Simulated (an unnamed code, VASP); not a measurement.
# Sb: VASP beside the unnamed code

POSCAR

```
Sb
1.0
    3.3489704281      0.0000000000      0.0000000000
   -1.6744852140      2.9002934672      0.0000000000
    0.0000000000      0.0000000000      3.1291942438
Sb
1
Direct
    0.0000000000      0.0000000000      0.0000000000
```

Contents of INCAR.step1:

```
  ALGO = Normal
  EDIFF = 1E-4
  ENCUT = 600
  GGA = PE
  ISMEAR = 0
  LASPH = T
  LCHARG = F
  LREAL = F
  LWAVE = T
  NELM = 80
  PREC = Accurate
  SIGMA = 0.1
```

INCAR.step2

```
  ALGO = Normal
  EDIFF = 1E-6
  EDIFFG = -0.01
  ENCUT = 600
  IBRION = 2
  ISIF = 3
  ISMEAR = 0
  ISTART = 1
  LASPH = T
  LCHARG = F
  LMIXTAU = T
  LREAL = F
  LWAVE = F
  METAGGA = R2SCAN
  NELM = 80
  NSW = 100
  PREC = Accurate
  SIGMA = 0.1
```

Contents of KPOINTS:

```
k-points
0
Gamma
  21 21 18
```

Input for the unnamed code:

```yaml
crystal:
  lattice:
    - [3.3489704281, 0.0, 0.0]
    - [-1.674485214, 2.9002934672, 0.0]
    - [0.0, 0.0, 3.1291942438]
  atoms:
    - { symbol: Sb, position: [0.0, 0.0, 0.0] }
basis:
  ecutwfc: 500
kpoints:
  mp_grid: { grid: [21, 21, 18] }
hamiltonian:
  xc: r2scan
scf:
  occupations: { method: gaussian, width: 0.1 }
output:
  forces: true
  stress: true
  eigenvalues: true
relax:
  adjacent_minimum: "off"
  f_tol: 0.01
  max_steps: 80
  cell: { stress_tol: 0.05 }
```

Alike in both runs: task relaxation of cell and atoms; functional r2SCAN; k mesh 21 × 21 × 18; occupations gaussian, width 0.1 eV; no spin polarisation.

```csv
,VASP,unnamed code
version,VASP 6.6.1,unnamed code
potentials or method,"VASP PAW PBE potentials, release 64 (Sb)","scalar-relativistic, plane waves, PAW"
plane-wave cutoff (eV),600,500
valence electrons in the cell,5,15
```

```tsv
	VASP	unnamed code	unnamed code less VASP
gap on the k mesh at the Fermi level, each at its own relaxed structure (eV)	none	none	-
relaxed volume (Å³/atom)	28.66	28.68	+0.014
relaxed length of the cell vector where the two differ most in proportion (Å)	3.271	3.273	+0.0012
```

VASP's potentials were made for PBE, not for r2SCAN. A gap of «none» marks a metal or a gap that the smearing closes. VASP's potentials hold 5 valence electrons a cell and the unnamed code's 15, so a difference there can come from the potentials and not from the codes.

Neither program's run includes spin-orbit coupling.
